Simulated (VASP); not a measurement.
# NbIn2Se3 (P-3m1) in VASP: single point with PBE

Aim: the single point of NbIn2Se3 with PBE.

All numbers are computed with VASP 6.6.1; they aren't measurements. Logs are shortened: lines on timing, memory, paths and dates and some standing lists are left out, and cuts for length are marked.

**1. The cell of the first run**

It takes space group P-3m1 (No. 164, trigonal). Conventional cell: a = 4.283 Å, b = 4.283 Å, c = 9.248 Å, α = 90.00°, β = 90.00°, γ = 120.00°. Within 3.6 Å of Nb (site symmetry -3m) lie 6 Se at 2.75 Å. Within 4.0 Å of In (site symmetry 3m) lie 6 Se at 2.91 to 3.10 Å and 3 In at 3.95 Å and 3 Nb at 3.96 Å. Within 3.6 Å of Se (site symmetry 3m) lie 3 Nb at 2.75 Å and 3 In at 3.10 Å and 3 Se at 3.46 Å. Within 3.8 Å of Se (site symmetry -3m) lie 6 In at 2.91 Å.

The cell was generated, and may not be a known phase.

**2. Single point, PBE**

INCAR reads:

```
SYSTEM = NbIn2Se3
ALGO = Normal
EDIFF = 1E-6
ENCUT = 500
GGA = PE
GGA_COMPAT = .False.
ISIF = 2
ISMEAR = 0
LASPH = .True.
LCHARG = .True.
LELF = .True.
LREAL = .False.
LVHAR = .True.
LWAVE = .False.
NBANDS = 38
NELM = 120
PREC = Accurate
SIGMA = 0.1
```

KPOINTS reads:

```
k-points
0
Gamma
  6 6 2
  0 0 0
```

POSCAR reads:

```
NbIn2Se3
1.0
    4.2826139096      0.0000000000      0.0000000000
   -2.1413069548      3.7088524403      0.0000000000
    0.0000000000      0.0000000000      9.2482339392
Nb In Se
1 2 3
Direct
    0.0000000000      0.0000000000      0.5000000000
    0.3333333333      0.6666666667      0.1662093536
    0.6666666667      0.3333333333      0.8337906464
    0.3333333333      0.6666666667      0.6311216227
    0.6666666667      0.3333333333      0.3688783773
    0.0000000000      0.0000000000      0.0000000000
```

Potentials or basis: VASP PAW PBE potentials, release 64 (Nb_sv, In_d, Se).

Started as:

```bash
cat potpaw_PBE.64/Nb_sv/POTCAR potpaw_PBE.64/In_d/POTCAR potpaw_PBE.64/Se/POTCAR > POTCAR
mpirun -np 1 vasp_std > vasp.out
```

OUTCAR:

```text
SYSTEM = NbIn2Se3
   EDIFF = 1E-6
   ENCUT = 500
   GGA = PE
   ISIF = 2
   ISMEAR = 0
   LASPH = .True.
   LREAL = .False.
   NELM = 120
   PREC = Accurate

 ion  position               nearest neighbor table
   1  0.000  0.000  0.500-   4 2.75   5 2.75   4 2.75   5 2.75   5 2.75   4 2.75
   2  0.333  0.667  0.166-   6 2.91   6 2.91   6 2.91   5 3.10   5 3.10   5 3.10   3 3.95   3 3.95
                             3 3.95
   3  0.667  0.333  0.834-   6 2.91   6 2.91   6 2.91   4 3.10   4 3.10   4 3.10   2 3.95   2 3.95
                             2 3.95
   4  0.333  0.667  0.631-   1 2.75   1 2.75   1 2.75   3 3.10   3 3.10   3 3.10
   5  0.667  0.333  0.369-   1 2.75   1 2.75   1 2.75   2 3.10   2 3.10   2 3.10
   6  0.000  0.000  0.000-   2 2.91   3 2.91   2 2.91   3 2.91   3 2.91   2 2.91

  LATTYP: Found a hexagonal cell.
 ALAT       =     4.2826139096
 C/A-ratio  =     2.1594834684

  Lattice vectors:

 A1 = (   4.2826139096,   0.0000000000,   0.0000000000)
 A2 = (  -2.1413069548,   3.7088524403,   0.0000000000)
 A3 = (   0.0000000000,   0.0000000000,   9.2482339392)

Analysis of symmetry for initial positions (statically):
=====================================================================
 Subroutine PRICEL returns:
 Original cell was already a primitive cell.

 Routine SETGRP: Setting up the symmetry group for a
 hexagonal supercell.

 Subroutine GETGRP returns: Found 12 space group operations
 (whereof 12 operations were pure point group operations)
 out of a pool of 24 trial point group operations.

The static configuration has the point symmetry D_3d.

Analysis of symmetry for dynamics (positions and initial velocities):
=====================================================================
 Subroutine PRICEL returns:
 Original cell was already a primitive cell.

 Routine SETGRP: Setting up the symmetry group for a
 hexagonal supercell.

 Subroutine GETGRP returns: Found 12 space group operations
 (whereof 12 operations were pure point group operations)
 out of a pool of 24 trial point group operations.

The dynamic configuration has the point symmetry D_3d.

 Subroutine INISYM returns: Found 12 space group operations
 (whereof 12 operations are pure point group operations),
 and found     1 'primitive' translations

----------------------------------------------------------------------------------------

                                     Primitive cell

  volume of cell :     146.8951

  direct lattice vectors                    reciprocal lattice vectors
     4.282613910  0.000000000  0.000000000     0.233502254  0.134812589  0.000000000
    -2.141306955  3.708852440  0.000000000     0.000000000  0.269625178  0.000000000
     0.000000000  0.000000000  9.248233939     0.000000000  0.000000000  0.108128753

  length of vectors
     4.282613910  4.282613910  9.248233939     0.269625178  0.269625178  0.108128753

  position of ions in fractional coordinates (direct lattice)
     0.000000000  0.000000000  0.500000000
     0.333333333  0.666666667  0.166209354
     0.666666667  0.333333333  0.833790646
     0.333333333  0.666666667  0.631121623
     0.666666667  0.333333333  0.368878377
     0.000000000  0.000000000  0.000000000

  ion indices of the primitive-cell ions
   primitive index   ion index
                 1           1
                 2           2
                 3           3
                 4           4
                 5           5
                 6           6

----------------------------------------------------------------------------------------

 KPOINTS: k-points

Automatic generation of k-mesh.
 Grid dimensions read from file:
 generate k-points for:    6    6    2

 Generating k-lattice:

  Cartesian coordinates                     Fractional coordinates (reciprocal lattice)
     0.038917042  0.022468765  0.000000000     0.166666667 -0.000000000  0.000000000
     0.000000000  0.044937530  0.000000000     0.000000000  0.166666667  0.000000000
     0.000000000  0.000000000  0.054064376     0.000000000  0.000000000  0.500000000

  Length of vectors
     0.044937530  0.044937530  0.054064376

  Shift w.r.t. Gamma in fractional coordinates (k-lattice)
     0.000000000  0.000000000  0.000000000

 Subroutine IBZKPT returns following result:
 ===========================================

 Found     14 irreducible k-points:

 Following reciprocal coordinates:
            Coordinates               Weight
  0.000000  0.000000  0.000000      1.000000
  0.166667  0.000000  0.000000      6.000000
  0.333333  0.000000  0.000000      6.000000
  0.500000 -0.000000  0.000000      3.000000
  0.166667  0.166667  0.000000      6.000000
  0.333333  0.166667  0.000000     12.000000
  0.333333  0.333333  0.000000      2.000000
  0.000000  0.000000  0.500000      1.000000
  0.166667  0.000000  0.500000      6.000000
  0.333333  0.000000  0.500000      6.000000
  0.500000 -0.000000  0.500000      3.000000
  0.166667  0.166667  0.500000      6.000000
  0.333333  0.166667  0.500000     12.000000
  0.333333  0.333333  0.500000      2.000000
   k-points           NKPTS =     14   k-points in BZ     NKDIM =     14   number of bands    NBANDS=     38
   number of dos      NEDOS =    301   number of ions     NIONS =      6
   total plane-waves  NPLWV =  71680
   dimension x,y,z NGX =    32 NGY =   32 NGZ =   70
   dimension x,y,z NGXF=    64 NGYF=   64 NGZF=  140
   ions per type =               1   2   3
   NGX,Y,Z   is equivalent  to a cutoff of  12.42, 12.42, 12.58 a.u.
   NGXF,Y,Z  is equivalent  to a cutoff of  24.84, 24.84, 25.17 a.u.
 SYSTEM =  NbIn2Se3
   PREC   = accura    normal or accurate (medium, high low for compatibility)
   ISTART =      0    job   : 0-new  1-cont  2-samecut
   ICHARG =      2    charge: 1-file 2-atom 10-const
   ISPIN  =      1    spin polarized calculation?
   LNONCOLLINEAR =      F non collinear calculations
   LSORBIT =      F    spin-orbit coupling
   LASPH  =      T    aspherical Exc in radial PAW
   ENCUT  =  500.0 eV  36.75 Ry    6.06 a.u.   7.81  7.81 16.86*2*pi/ulx,y,z
   NELM   =    120;   NELMIN=  2; NELMDL= -5     # of ELM steps
   EDIFF  = 0.1E-05   stopping-criterion for ELM
   LREAL  =      F    real-space projection
   EDIFFG = 0.1E-04   stopping-criterion for IOM
   NSW    =      0    number of steps for IOM
   IBRION =     -1    ionic relax: 0-MD 1-quasi-New 2-CG
   NFREE  =      0    steps in history (QN), initial steepest desc. (CG)
   ISIF   =      2    stress and relaxation
   ISYM   =      2    0-nonsym 1-usesym 2-fastsym
   POTIM  = 0.5000    time-step for ionic-motion
   TEBEG  =    0.0;   TEEND  =   0.0 temperature during run
   PSTRESS=    0.0 pullay stress
   NELECT =      57.0000    total number of electrons
   NUPDOWN=      -1.0000    fix difference up-down
   EMIN   =  10.00;   EMAX   =-10.00  energy-range for DOS
   EFERMI =   0.00;   METHOD = LEGACY
   ISMEAR =     0;   SIGMA  =   0.10  broadening in eV -4-tet -1-fermi 0-gaus
   EFERMI_NEDOS =   21; number of points for ismear=-14 and -15
   IALGO  =     38    algorithm
   IMIX   =      4    mixing-type and parameters
     AMIX     =   0.40;   BMIX     =  1.00
     AMIX_MAG =   1.60;   BMIX_MAG =  1.00
  volume/ion in A,a.u.               =      24.48       165.22
  Fermi-wavevector in a.u.,A,eV,Ry     =   1.194072  2.256470 19.399310  1.425809
  Thomas-Fermi vector in A             =   2.330071
   LORBIT       =      0    0 simple, 1 ext, 2 COOP (PROOUT), +10 PAW based schemes
   GGA     = PE    functional components
   LHFCALC =     F    Hartree Fock is set to
   AEXX    =    0.0000 exact exchange contribution
   IVDW    =     0    specifies the selected vdW correction
   LEPSILON=     F    determine dielectric tensor
   LRPA    =     F    only Hartree local field effects (RPA)
 non-spin polarized calculation
 Gauss-broadening in eV      SIGMA  =   0.10
  energy-cutoff  :      500.00
  volume of cell :      146.90
 maximum number of plane-waves:      3756
 NGX is ok and might be reduce to    32

 number of electron      57.0000006 magnetization

 Free energy of the ion-electron system (eV)
  ---------------------------------------------------
  ext. energy  EPLUGINS =         0.00000000
  ---------------------------------------------------
  free energy    TOTEN  =       -27.18705974 eV

  energy without entropy =      -27.14556181  energy(sigma->0) =      -27.16631078

 E-fermi :   6.1938     XC(G=0): -10.0120

 val. band max:        6.1724891435   @ k =   0.1667   0.1667   0.5000
 cond. band min:       6.2019441052   @ k =   0.3333   0.1667   0.5000
 fundamental gap:      0.0294549617
 Fermi energy:         6.1938199773

 k-point     1 :       0.0000    0.0000    0.0000
  band No.  band energies     occupation
      1     -49.6346      2.00000
      2     -25.7104      2.00000
      3     -25.7104      2.00000
      4     -25.5883      2.00000
      5      -8.2336      2.00000
      6      -8.2336      2.00000
[... 30 lines left out ...]
     37      10.0846      0.00000
     38      10.5192      0.00000

 k-point     2 :       0.1667    0.0000    0.0000
  band No.  band energies     occupation
      1     -49.6344      2.00000
      2     -25.7184      2.00000
      3     -25.7121      2.00000
      4     -25.5869      2.00000
      5      -8.3504      2.00000
      6      -8.2332      2.00000
[... 30 lines left out ...]
     37      10.2891      0.00000
     38      10.7744      0.00000

 k-point     3 :       0.3333    0.0000    0.0000
  band No.  band energies     occupation
      1     -49.6338      2.00000
      2     -25.7344      2.00000
      3     -25.7155      2.00000
      4     -25.5841      2.00000
      5      -8.5048      2.00000
      6      -8.2806      2.00000
[... 30 lines left out ...]
     37      10.6995      0.00000
     38      11.0318      0.00000

 k-point     4 :       0.5000   -0.0000    0.0000
  band No.  band energies     occupation
      1     -49.6335      2.00000
      2     -25.7423      2.00000
      3     -25.7173      2.00000
      4     -25.5828      2.00000
      5      -8.5660      2.00000
      6      -8.3009      2.00000
[... 30 lines left out ...]
     37      10.6532      0.00000
     38      11.4669      0.00000
[... 293 lines left out ...]
      4     -25.5848      2.00000
      5      -8.4506      2.00000
      6      -8.3061      2.00000
[... 30 lines left out ...]
     37      10.0990      0.00000
     38      11.1270      0.00000

 k-point    13 :       0.3333    0.1667    0.5000
  band No.  band energies     occupation
      1     -49.6335      2.00000
      2     -25.7381      2.00000
      3     -25.7215      2.00000
      4     -25.5828      2.00000
      5      -8.5357      2.00000
      6      -8.3098      2.00000
[... 30 lines left out ...]
     37      10.8183      0.00000
     38      11.2437      0.00000

 k-point    14 :       0.3333    0.3333    0.5000
  band No.  band energies     occupation
      1     -49.6334      2.00000
      2     -25.7322      2.00000
      3     -25.7322      2.00000
      4     -25.5821      2.00000
      5      -8.5324      2.00000
      6      -8.3116      2.00000
[... 30 lines left out ...]
     37      11.1238      0.00000
     38      11.1265      0.00000

------------------------ aborting loop because EDIFF is reached ----------------------------------------

  FORCE on cell =-STRESS in cart. coord.  units (eV):
  Direction    XX          YY          ZZ          XY          YZ          ZX
  --------------------------------------------------------------------------------------
  -------------------------------------------------------------------------------------
  Total       -1.8432330     -1.8432330      4.0191180      0.0000000      0.0000000     -0.0000000
  in kB      -20.1040488    -20.1040488     43.8363170      0.0000000      0.0000000     -0.0000000
  external PRESSURE =       1.2094065 kB  Pullay stress =       0.0000000 kB

 VOLUME and BASIS-vectors are now :
 -----------------------------------------------------------------------------
  energy-cutoff  :      500.00
  volume of cell :      146.90
      direct lattice vectors                 reciprocal lattice vectors
     4.282613910  0.000000000  0.000000000     0.233502254  0.134812589  0.000000000
    -2.141306955  3.708852440  0.000000000     0.000000000  0.269625178  0.000000000
     0.000000000  0.000000000  9.248233939     0.000000000  0.000000000  0.108128753

 POSITION                                       TOTAL-FORCE (eV/Angst)
 -----------------------------------------------------------------------------------
      0.00000      0.00000      4.62412         0.000000      0.000000      0.000000
     -0.00000      2.47257      1.53714         0.000000     -0.000000      0.047486
      2.14131      1.23628      7.71109         0.000000      0.000000     -0.047486
     -0.00000      2.47257      5.83676        -0.000000      0.000000     -0.174605
      2.14131      1.23628      3.41147        -0.000000     -0.000000      0.174605
      0.00000      0.00000      0.00000         0.000000      0.000000      0.000000
 -----------------------------------------------------------------------------------
    total drift:                                0.000000      0.000000      0.000000

  FREE ENERGIE OF THE ION-ELECTRON SYSTEM (eV)
  ---------------------------------------------------
  free  energy   TOTEN  =       -27.1870597429 eV

  energy  without entropy=      -27.1455618113  energy(sigma->0) =      -27.16631078
```

Run time: 52 s. Hardware: 1 thread of Intel Xeon 8481C, shared host; peak memory 0.29 GiB.

Results:

```
Free energy            : -27.1871 eV
Pressure               : 0.1 GPa
Largest force          : 0.175 eV/Å
Band gap on the k mesh : zero (an odd number of electrons rules out a gap without spin polarisation)
```

Forces on the atoms (eV/Å):
```
Nb   0.000  0.000  0.000
In   0.000  0.000  0.047
In   0.000  0.000 -0.047
Se   0.000  0.000 -0.175
Se   0.000  0.000  0.175
Se   0.000  0.000  0.000
```

Caveat: the stress differs along the axes, from -2 to 4 GPa; spin-orbit coupling is left out, which moves the levels of the heavy elements; an odd number of electrons without spin polarisation forces a metal; a magnetic or distorted state may lie lower.

The gap in the log of VASP goes by the Fermi energy; the results here count the filled bands.